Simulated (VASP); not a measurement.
## H6C3O: single point with r2SCAN

The system is H6C3O.

```xyz
40
Lattice="7.5967 0.0000 0.0000 0.0000 7.5967 0.0000 0.0000 0.0000 7.5967" Properties=species:S:1:pos:R:3 pbc="T T T"
C     0.2977    2.9839    4.6734
C     7.9085    6.1183    6.5171
C     3.7853    2.2941    3.7753
C     2.2660    5.9884    2.4901
C     5.9520    5.2399    2.1747
C     6.3425    6.3592    2.1110
C     3.7338    7.0905    7.0247
C     4.1260    7.0623    5.8698
C     3.6149    3.6462    7.2397
C     2.9911    2.6297    7.1133
C     7.4083    2.0363    8.6873
C     6.4688    1.8805    7.8777
O     0.2456    1.6133    4.1182
O     7.8906    6.6702    5.2367
O     2.9540    2.2382    2.5289
O     1.7256    7.1505    1.9403
H    -0.5809    3.4153    4.1683
H     0.5496    1.0127    4.7767
H     0.2593    2.8528    5.7553
H     1.0920    3.6580    4.2168
H     8.9133    5.6767    6.6119
H     7.0525    6.4343    4.8566
H     7.6821    6.7168    7.4348
H     7.2945    5.2097    6.5099
H     3.1629    2.0295    4.6176
H     3.5861    2.6364    1.8401
H     4.4566    1.4474    3.7174
H     4.2865    3.2263    3.8763
H     1.9533    5.1205    1.8996
H     1.8824    7.8582    2.5559
H     3.3808    6.1140    2.7025
H     1.8682    5.7309    3.4487
H     6.2561    7.4119    2.0604
H     5.7499    4.1132    2.0292
H     4.5871    6.6540    4.9926
H     3.3589    7.3199    8.0324
H     2.3562    1.7242    7.1529
H     4.2157    4.4878    7.5152
H     5.7966    1.6305    7.1755
H     8.0268    2.3072    9.4575
```

```
Program             : VASP 6.6.1
Task                : single point
Functional          : r2SCAN
Potentials or basis : VASP PAW PBE potentials, release 64 (C, O, H)
Cutoff              : 580 eV
k mesh              : 1 × 1 × 1
Occupations         : fermi-dirac, width 0.02 eV
Spin                : no spin polarisation
```

```json
{
 "Pressure": "-0.5 GPa",
 "Largest force": "7.122 eV/Å",
 "Band gap on the k mesh": "4.92 eV"
}
```

Forces in eV/Å, atoms in the order of the input:
```
C   -0.399 -0.709 -2.149
C    0.976 -2.210  1.425
C   -1.326 -1.815 -1.356
C    1.345 -0.660  0.599
C   -0.830 -5.059 -0.482
C   -0.369  2.019  0.075
C    0.214  0.691 -0.398
C   -0.027 -0.876  1.341
C    0.466  0.275  0.496
C   -1.238 -1.389  0.266
C   -4.718 -0.600 -3.978
C    5.296  1.025  4.651
O    0.243  1.960 -0.802
O    0.061  1.247 -0.444
O    2.160  1.329  0.158
O   -0.392 -0.168 -0.782
H   -0.292  0.242  1.068
H    0.397 -1.204  0.908
H    0.010  0.903 -0.087
H   -0.048 -1.235  1.012
H   -0.042  0.406  0.459
H   -0.552  0.138 -0.662
H    0.029  0.144 -1.121
H   -0.371  0.203  0.352
H   -0.502  0.544  0.147
H   -1.601 -0.885  0.875
H    0.830  0.051 -0.079
H    0.313  0.815  0.215
H    0.715  0.206 -0.496
H    0.006  1.003  0.443
H   -0.990 -0.582 -0.836
H   -0.615  0.252  1.018
H    0.692  0.507  0.026
H    0.586  2.551  0.486
H   -0.250  0.430 -0.144
H    0.105 -0.335 -0.856
H    0.833  1.172 -0.293
H   -0.125  0.064 -0.407
H   -2.041 -0.707 -2.058
H    1.449  0.256  1.412
```

Stress tensor (GPa, compression positive):
```
-0.81 -1.15  0.21
-1.15  0.03 -0.52
 0.21 -0.52 -0.73
```

Levels at points of the mesh, in eV from the valence-band top:
| k point | band 44 | band 45 | band 46 | band 47 | band 48 | band 49 | band 50 | band 51 | band 52 | band 53 |
| --- | --- | --- | --- | --- | --- | --- | --- | --- | --- | --- |
| (0.00, 0.00, 0.00) | -0.99 | -0.58 | -0.48 | -0.34 | 0.00 | 4.92 | 5.22 | 5.37 | 5.66 | 5.73 |

It took 5.4 min on 1 thread of Intel Xeon 8481C, on a shared host, peak memory 0.53 GiB.

Caveat: the k points lie up to 0.83 Å⁻¹ apart; the PAW data sets were made with another functional, which shifts forces and pressure a little.
